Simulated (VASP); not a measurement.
# ScGa2AsP2 (P6/mmm) in VASP: a series of runs, part 2 of 2

VASP 6.6.1. Earlier steps stand in the parts before.

### Step 4. Relaxation of cell and atoms, PBE

INCAR

```
SYSTEM = ScGa2AsP2
ALGO     = Normal         ! electronic algorithm
EDIFF    = 1E-7           ! SCF threshold, eV
EDIFFG   = -0.04          ! ionic threshold
ENCUT    = 600            ! plane-wave cutoff, eV
GGA      = PE             ! functional
IBRION   = 2              ! ionic algorithm
ISIF     = 3              ! what is computed and relaxed
ISMEAR   = 0              ! smearing method
LASPH    = .TRUE.         ! aspherical terms in the spheres
LCHARG   = .FALSE.        ! write CHGCAR
LREAL    = .FALSE.        ! projectors in reciprocal space
LWAVE    = .FALSE.        ! write WAVECAR
NELM     = 100            ! most SCF steps
NSW      = 90             ! ionic steps
PREC     = Accurate       ! precision mode
SIGMA    = 0.1            ! smearing width, eV
```

KPOINTS

```
k-points
0
G
  6 6 2
  0 0 0
```

POSCAR

```
ScGa2AsP2
1.0
    4.1053517700      0.0000000000      0.0000000000
   -2.0526758900      3.5553389300      0.0000000000
    0.0000000000      0.0000000000      7.8085305700
Sc Ga P As
1 2 2 1
Direct
    0.0000000000      0.0000000000      0.0000000000
    0.6666666700      0.3333333300      0.5000000000
    0.3333333300      0.6666666700      0.5000000000
    0.0000000000      0.0000000000      0.7886605200
    0.0000000000      0.0000000000      0.2113394800
    0.0000000000      0.0000000000      0.5000000000
```

Potentials or basis: VASP PAW PBE potentials, release 64 (Sc_sv, Ga_d, P, As).

On the command line:

```
$ cat potpaw_PBE.64/Sc_sv/POTCAR potpaw_PBE.64/Ga_d/POTCAR potpaw_PBE.64/P/POTCAR potpaw_PBE.64/As/POTCAR > POTCAR
$ mpirun -np 1 vasp_std > vasp.out
```

OUTCAR:

```text
SYSTEM = ScGa2AsP2
   EDIFF = 1E-7
   EDIFFG = -0.04
   ENCUT = 600
   GGA = PE
   IBRION = 2
   ISIF = 3
   ISMEAR = 0
   LASPH = .TRUE.
   LREAL = .FALSE.
   NELM = 100
   NSW = 90
   PREC = Accurate

 ion  position               nearest neighbor table
   1  0.000  0.000  0.000-   4 1.65   5 1.65
   2  0.667  0.333  0.500-   3 2.37   6 2.37   3 2.37   6 2.37   6 2.37   3 2.37
   3  0.333  0.667  0.500-   2 2.37   6 2.37   2 2.37   6 2.37   6 2.37   2 2.37
   4  0.000  0.000  0.789-   1 1.65   6 2.25
   5  0.000  0.000  0.211-   1 1.65   6 2.25
   6  0.000  0.000  0.500-   4 2.25   5 2.25   2 2.37   3 2.37   2 2.37   3 2.37   2 2.37   3 2.37

  LATTYP: Found a hexagonal cell.
 ALAT       =     4.1053517700
 C/A-ratio  =     1.9020369039

  Lattice vectors:

[... 774 lines left out ...]
  free  energy   TOTEN  =       -19.2163162779 eV

  energy  without entropy=      -19.1421880162  energy(sigma->0) =      -19.17925215

[... ionic steps 4 to 21 ...]

--------------------------------------- Ionic step       22  -------------------------------------------

 number of electron      52.0000058 magnetization

------------------------ aborting loop because EDIFF is reached ----------------------------------------
[... 75 lines left out ...]
--------------------------------------- Ionic step       24  -------------------------------------------

 number of electron      52.0000057 magnetization

 Free energy of the ion-electron system (eV)
  ---------------------------------------------------
  ext. energy  EPLUGINS =         0.00000000
  ---------------------------------------------------
  free energy    TOTEN  =       -23.47649444 eV

  energy without entropy =      -23.44191969  energy(sigma->0) =      -23.45920706

 E-fermi :   1.6905     XC(G=0):  -7.7247

 val. band max:        1.6769948103   @ k =   0.3333   0.1667   0.5000
 cond. band min:       1.6937929241   @ k =   0.3333  -0.0000   0.0000
 fundamental gap:      0.0167981138
 Fermi energy:         1.6904590704

 k-point     1 :       0.0000    0.0000    0.0000
  band No.  band energies     occupation
      1     -48.4754      2.00000
      2     -27.3027      2.00000
      3     -27.3027      2.00000
      4     -26.8656      2.00000
      5     -13.5236      2.00000
      6     -13.4128      2.00000
[... 498 lines left out ...]
  FREE ENERGIE OF THE ION-ELECTRON SYSTEM (eV)
  ---------------------------------------------------
  free  energy   TOTEN  =       -23.4764944406 eV

  energy  without entropy=      -23.4419196871  energy(sigma->0) =      -23.45920706

 reached required accuracy - stopping structural energy minimisation
```

OSZICAR:

```text
N       E                     dE             d eps       ncg     rms          rms(c)
DAV:   1     0.563865872312E+03    0.56387E+03   -0.25944E+04   882   0.249E+03
DAV:   2     0.659330819447E+02   -0.49793E+03   -0.48926E+03   891   0.658E+02
DAV:   3    -0.798867139749E+01   -0.73922E+02   -0.72099E+02  1157   0.205E+02
[... 395 lines left out ...]
DAV:   6    -0.234764934562E+02    0.95528E-05   -0.46188E-05  1123   0.422E-02    0.576E-03
DAV:   7    -0.234764941744E+02   -0.71822E-06   -0.68960E-06  1009   0.185E-02    0.242E-03
DAV:   8    -0.234764942874E+02   -0.11304E-06   -0.69575E-07  1085   0.468E-03    0.105E-03
DAV:   9    -0.234764944250E+02   -0.13759E-06   -0.89895E-08   567   0.222E-03    0.405E-04
DAV:  10    -0.234764944406E+02   -0.15618E-07   -0.28034E-08   504   0.158E-03
  24 F= -.23476494E+02 E0= -.23459207E+02  d E =-.466278E-03
```

Run time: 34 min. Hardware: 1 thread of Intel Xeon Platinum 8488C (Sapphire Rapids), shared host; peak memory 0.33 GiB.

What came out:

| Quantity | Value |
| --- | --- |
| Free energy | -23.4765 eV |
| Relaxed volume | 33.42 Å³/atom |
| Relaxed cell | a = 4.972 Å, b = 4.972 Å, c = 9.368 Å, α = 90.00°, β = 90.00°, γ = 120.00° |
| Space group after relaxing (to 0.1 Å) | P6/mmm (No. 191) |
| Pressure after relaxing | -0.1 GPa |
| Largest force after relaxing | 0.023 eV/Å |
| Band gap on the k mesh | zero (bands 26 and 27 overlap by 1.05 eV) |

Forces in eV/Å, atoms in the order of the input:
```
Sc   0.000  0.000  0.000
Ga   0.000  0.000  0.000
Ga   0.000  0.000  0.000
P    0.000  0.000 -0.023
P    0.000  0.000  0.023
As   0.000  0.000  0.000
```

Final structure:
```yaml
crystal:
  lattice:
    - [4.97151, 0.00000, 0.00000]
    - [-2.48575, 4.30545, 0.00000]
    - [0.00000, 0.00000, 9.36820]
  atoms:
    - { symbol: Sc, position: [0.00000, 0.00000, 0.00000] }
    - { symbol: Ga, position: [0.66667, 0.33333, 0.50000] }
    - { symbol: Ga, position: [0.33333, 0.66667, 0.50000] }
    - { symbol: P, position: [0.00000, 0.00000, 0.75127] }
    - { symbol: P, position: [0.00000, 0.00000, 0.24873] }
    - { symbol: As, position: [0.00000, 0.00000, 0.50000] }
```

Caveat: the k points lie up to 0.34 Å⁻¹ apart in the final cell, too coarse for converged energies and pressures of a metal; the volume moved by over 15 % at a fixed basis, so the end points are rough.

### Step 5. Single point, PBE

This run uses another cell than the first one, of 32.93 Å³/atom.

INCAR

```
SYSTEM = ScGa2AsP2
PREC = Accurate
ENCUT = 520
EDIFF = 1E-7
ISMEAR = 0
SIGMA = 0.1
LREAL = .FALSE.
LASPH = .TRUE.
NELM = 60
ALGO = Normal
ISIF = 2
LWAVE = .FALSE.
LCHARG = .FALSE.
GGA = PE
NBANDS = 35
```

KPOINTS

```
regular mesh
0
G
  12 12 4
  0 0 0
```

POSCAR

```
ScGa2AsP2
1.0
    4.8833605567      0.0000000000      0.0000000000
   -2.4416802784      4.2291142979      0.0000000000
    0.0000000000      0.0000000000      9.5660588806
Sc Ga P As
1 2 2 1
Direct
    0.0000000000      0.0000000000      0.0000000000
    0.6666666667      0.3333333333      0.5000000000
    0.3333333333      0.6666666667      0.5000000000
    0.0000000000      0.0000000000      0.7544268021
    0.0000000000      0.0000000000      0.2455731979
    0.0000000000      0.0000000000      0.5000000000
```

On the command line:

```
$ cat potpaw_PBE.64/Sc_sv/POTCAR potpaw_PBE.64/Ga_d/POTCAR potpaw_PBE.64/P/POTCAR potpaw_PBE.64/As/POTCAR > POTCAR
$ mpirun -np 1 vasp_std > vasp.out
```

It took 8.3 min on 1 thread of Intel Xeon Platinum 8488C (Sapphire Rapids), shared host; peak memory 0.57 GiB.

Results (log left out):

```
Free energy            : -23.4207 eV
Pressure               : 0.1 GPa
Largest force          : 0.018 eV/Å
Band gap on the k mesh : zero (bands 26 and 27 overlap by 1.06 eV)
```

Forces in eV/Å, atoms in the order of the input:
```
Sc   0.000  0.000  0.000
Ga   0.000  0.000  0.000
Ga   0.000  0.000  0.000
P    0.000  0.000 -0.018
P    0.000  0.000  0.018
As   0.000  0.000  0.000
```

Stress tensor (GPa, compression positive):
```
0.03 0.00 0.00
0.00 0.03 0.00
0.00 0.00 0.12
```

Levels at points of the mesh, in eV from the Fermi level:
```
           k point  band 22  band 23  band 24  band 25  band 26  band 27  band 28  band 29  band 30  band 31
(0.00, 0.00, 0.00)    -1.48    -1.25    -0.84    -0.84    -0.59    -0.59    -0.28     0.58     0.58     0.72
(0.50, 0.00, 0.00)    -2.13    -1.12    -1.04    -1.03     0.16     0.65     0.84     1.60     1.88     1.93
(0.00, 0.00, 0.50)    -1.48    -0.59    -0.59    -0.45    -0.33    -0.33    -0.24    -0.24     0.44     0.90
(0.50, 0.00, 0.50)    -2.01    -1.31    -0.60    -0.53     0.47     0.61     1.35     1.60     1.82     1.85
```

### Step 6. Overview

```csv
task,cell,k mesh,cutoff (eV),gap on the mesh (eV),pressure (GPa),largest force (eV/Å)
single point,"a = 4.105, b = 4.105, c = 7.809 Å, angles 90.0, 90.0, 120.0°, 6 atoms, atomic positions A",6 × 6 × 2,520,none,62.8,20.49
single point,"a = 4.937, b = 4.937, c = 9.368 Å, angles 90.0, 90.0, 120.0°, 6 atoms, atomic positions B",6 × 6 × 2,520,none,0.2,-
relaxation of cell and atoms,"relaxed from a = 4.105, b = 4.105, c = 7.809 Å, angles 90.0, 90.0, 120.0°, 6 atoms, atomic positions A",6 × 6 × 2,600,none,-0.1,0.02
single point,"a = 4.883, b = 4.883, c = 9.566 Å, angles 90.0, 90.0, 120.0°, 6 atoms, atomic positions C",12 × 12 × 4,520,none,0.1,0.02
```

Alike in all rows: level PBE; potentials or basis VASP PAW PBE potentials, release 64 (Sc_sv, Ga_d, P, As); no spin polarisation; smearing gaussian 0.1 eV.

Caveats: some runs use coarse meshes; atoms lie so close that the PAW spheres overlap strongly, which falsifies energies and pressures (at least some runs); forces of over 1 eV/Å act on the atoms, so gaps and moduli don't describe the material at rest (at least some runs); the volume moved by over 15 % at a fixed basis, so the end points are rough (at least some runs).

Total energies depend on the potentials used, so only differences within one code and one set of settings carry meaning.

The gap in the log of VASP goes by the Fermi energy; the results here count the filled bands.